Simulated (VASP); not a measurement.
LiMg, 2 atoms in the cell. The typed cell holds 2 atoms: a = 3.390 Å, b = 3.390 Å, c = 3.389 Å, α = 90.00°, β = 90.00°, γ = 90.00°. 

```yaml
Program: VASP 6.6.1
Task: single point
Functional: r2SCAN
Potentials_or_basis: VASP PAW PBE potentials, release 64 (Li_sv, Mg)
Cutoff: 520 eV
k_mesh: 12 × 12 × 12
Occupations: gaussian, width 0.1 eV
Spin: no spin polarisation
Dipole_correction: no
Further_INCAR_settings: ALGO = Normal; EDIFF = 1e-07; NBANDS = 10
```

Potentials or basis: VASP PAW PBE potentials, release 64 (Li_sv, Mg).

Launch:

```console
$ cat potpaw_PBE.64/Li_sv/POTCAR potpaw_PBE.64/Mg/POTCAR > POTCAR
$ cp INCAR.step1 INCAR
$ mpirun -np 1 vasp_std > vasp.out
$ cp INCAR.step2 INCAR
$ mpirun -np 1 vasp_std > vasp.out
```

Hardware: 1 thread of AMD EPYC 7R13, with other jobs on the host.

Q: How long does it take, and how much memory?

A: Run time: 3.8 min on 1 thread of AMD EPYC 7R13, with other jobs on the host, peak memory 0.22 GiB. Counts: k points 196.
